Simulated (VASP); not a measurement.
Input of a VASP 6.6.1 run:

The input INCAR:

```
PREC     = Accurate       # precision mode
ENCUT    = 520            # plane-wave cutoff, eV
EDIFF    = 1E-7           # SCF threshold, eV
ISMEAR   = 0              # smearing method
SIGMA    = 0.05           # smearing width, eV
LREAL    = False          # projectors in reciprocal space
LASPH    = True           # aspherical terms in the spheres
NELM     = 60             # most SCF steps
ALGO     = Normal         # electronic algorithm
ISIF     = 2              # what is computed and relaxed
LWAVE    = False          # write WAVECAR
LCHARG   = False          # write CHGCAR
LDIPOL   = True         
IDIPOL   = 3            
DIPOL    = 0.5 0.5 0.398
GGA      = PE             # functional
IVDW     = 12             # dispersion correction
NBANDS   = 35             # bands
```

KPOINTS

```
regular mesh
0
Gamma
  9 9 1
```

File POSCAR:

```
WSe2
1.0
    3.2854928007      0.0000000000      0.0000000000
   -1.6427464003      2.8453202293      0.0000000000
    0.0000000000      0.0000000000     24.2386464730
Se W
4 2
Direct
    0.3333333333      0.6666666667      0.1856539310
    0.3333333333      0.6666666667      0.3246601763
    0.3333333333      1.0000000000      0.4715330639
    0.3333333333      1.0000000000      0.6105393092
    0.6666666667      0.3333333333      0.2551570536
    0.6666666667      0.6666666667      0.5410361865
```

Potentials or basis: VASP PAW PBE potentials, release 64 (Se, W_sv).

Launch:

```console
$ cat potpaw_PBE.64/Se/POTCAR potpaw_PBE.64/W_sv/POTCAR > POTCAR
$ mpirun -np 1 vasp_std > vasp.out
```

Task: Predict the largest force.

Result: 0.094 eV/Å.

Task: Predict the dispersion energy per atom.

Result: -0.385 eV.

Task: Predict the band gap on the k mesh.

Result: 1.55 eV (least direct gap 1.65 eV).

Forces on the atoms (eV/Å):
```
Se   0.001  0.001 -0.039
Se   0.016 -0.031  0.088
Se  -0.019  0.029 -0.088
Se   0.001  0.000  0.039
W    0.005 -0.008  0.029
W   -0.004  0.008 -0.029
```

Caveat: the cell differs from its parent crystal (layers slid over each other); spin-orbit coupling is left out, which moves the levels of the heavy elements.

Cost: the PBE+D3(BJ) single point behind this (6 atoms in its input) needed 3.9 min (wall time) on one MPI rank of AMD EPYC 7R13 (Zen 3). The host was shared with other jobs, which can slow a run.
